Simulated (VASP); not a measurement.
Wanted: the native input for a VASP 6.6.1 run.

* Task: single point
* Functional: PBE
* Potentials or basis: VASP PAW PBE potentials, release 64 (Ti_sv, O)
* Cutoff: 520 eV
* k mesh: 3 × 2 × 3
* Occupations: fermi-dirac, width 0.05 eV
* Spin: no spin polarisation
* Dipole correction: no
* Further INCAR settings: ALGO = Normal; EDIFF = 1e-07; NBANDS = 60

The structure of TiO2 lies in POSCAR:

```
TiO2
1.0
    4.5453495500      0.0000000000      0.0000000000
    0.0000000000      5.5196194400      0.0000000000
    0.0000000000      0.0000000000      4.9091968600
Ti O
4 8
Direct
    0.0000000000      0.1729909300      0.7500000000
    0.5000000000      0.3270090700      0.2500000000
    0.0000000000      0.8270090700      0.2500000000
    0.5000000000      0.6729909300      0.7500000000
    0.2714506200      0.3817246400      0.9186490800
    0.7714506200      0.1182753600      0.0813509200
    0.2285493800      0.1182753600      0.4186490800
    0.7285493800      0.3817246400      0.5813509200
    0.2714506200      0.6182753600      0.4186490800
    0.7714506200      0.8817246400      0.5813509200
    0.2285493800      0.8817246400      0.9186490800
    0.7285493800      0.6182753600      0.0813509200
```

These files were run (other wordings do the same):

INCAR

```
SYSTEM = TiO2
  PREC = Accurate
  ENCUT = 520
  EDIFF = 1E-7
  ISMEAR = -1
  SIGMA = 0.05
  LREAL = .FALSE.
  LASPH = .TRUE.
  NELM = 80
  ALGO = Normal
  ISIF = 2
  LWAVE = .FALSE.
  LCHARG = .FALSE.
  GGA = PE
  NBANDS = 60
```

KPOINTS

```
Automatic mesh
0
G
  3 2 3
  0 0 0
```

Potentials or basis: VASP PAW PBE potentials, release 64 (Ti_sv, O).

Run with:

```sh
$ cat potpaw_PBE.64/Ti_sv/POTCAR potpaw_PBE.64/O/POTCAR > POTCAR
$ mpirun -np 1 vasp_std > vasp.out
```

Results of the run:

```
Pressure               : 4.8 GPa
Largest force          : 0.105 eV/Å
Band gap on the k mesh : 2.65 eV
```

Caveat: the k points lie up to 0.57 Å⁻¹ apart.

Wall time 84 s on 1 thread of Intel(R) Xeon(R) Platinum 8559C (Emerald Rapids) (shared host), peak memory 0.25 GiB.
